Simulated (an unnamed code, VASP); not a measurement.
Two plane-wave programs on Te

The input INCAR:

```
SYSTEM = Te
  ALGO = Normal
  EDIFF = 1E-6
  ENCUT = 520
  GGA = PS
  ISIF = 2
  ISMEAR = 0
  LASPH = .TRUE.
  LCHARG = .FALSE.
  LREAL = .FALSE.
  LWAVE = .FALSE.
  NBANDS = 9
  NELM = 60
  PREC = Accurate
  SIGMA = 0.15
```

Contents of KPOINTS:

```
k-points
0
G
  15 15 15
  0 0 0
```

Contents of POSCAR:

```
Te
1.0
    2.2108940252      1.2764602606      1.8412325441
   -2.2108940252      1.2764602606      1.8412325441
    0.0000000000     -2.5529205211      1.8412325442
Te
1
Direct
    0.5000000000      0.5000000000      0.5000000000
```

Input for the unnamed code:

```yaml
crystal:
  lattice:
    - [2.2108940252, 1.2764602606, 1.8412325441]
    - [-2.2108940252, 1.2764602606, 1.8412325441]
    - [0.0, -2.5529205211, 1.8412325442]
  atoms:
    - { symbol: Te, position: [0.5, 0.5, 0.5] }
basis:
  ecutwfc: 420
kpoints:
  mp_grid: { grid: [15, 15, 15] }
hamiltonian:
  xc: pbesol
  pseudopotentials: { kind: paw }
scf:
  occupations: { method: gaussian, width: 0.15 }
output:
  forces: true
  stress: true
  eigenvalues: true
```

Alike in both runs: task single point; functional PBEsol; k mesh 15 × 15 × 15; occupations gaussian, width 0.15 eV; no spin polarisation.

|  | VASP | unnamed code |
| --- | --- | --- |
| version | VASP 6.6.1 | unnamed code |
| potentials or method | VASP PAW PBE potentials, release 64 (Te) | scalar-relativistic, plane waves, PAW |
| plane-wave cutoff (eV) | 520 | 420 |
| valence electrons in the cell | 6 | 16 |

VASP gave:

| Property | Result |
| --- | --- |
| gap on the k mesh at the Fermi level (eV) | none |
| pressure (GPa) | 0.1 |

Task: What did the unnamed code give for the same quantities?

Result: gap on the k mesh at the Fermi level (eV): none; pressure (GPa): 0.0.

VASP's potentials were made for PBE, not for PBEsol. A gap of «none» marks a metal or a gap that the smearing closes. VASP's potentials hold 6 valence electrons a cell and the unnamed code's 16, so a difference there can come from the potentials and not from the codes.

Spin-orbit coupling is off throughout.

Run times:

- unnamed code: 12 s of wall time on 1 thread of an Arm Neoverse N1, started by `dft run input.yaml --threads 1 --pin off --max-ram 2048MiB --backend cpu --events-out ev --progress --plain --runs-dir out`.

Each run was timed once on a host shared with other jobs, which can slow it. A run may also have computed things that aren't shown. The unnamed code was a development build. These times show the scale of the cost.
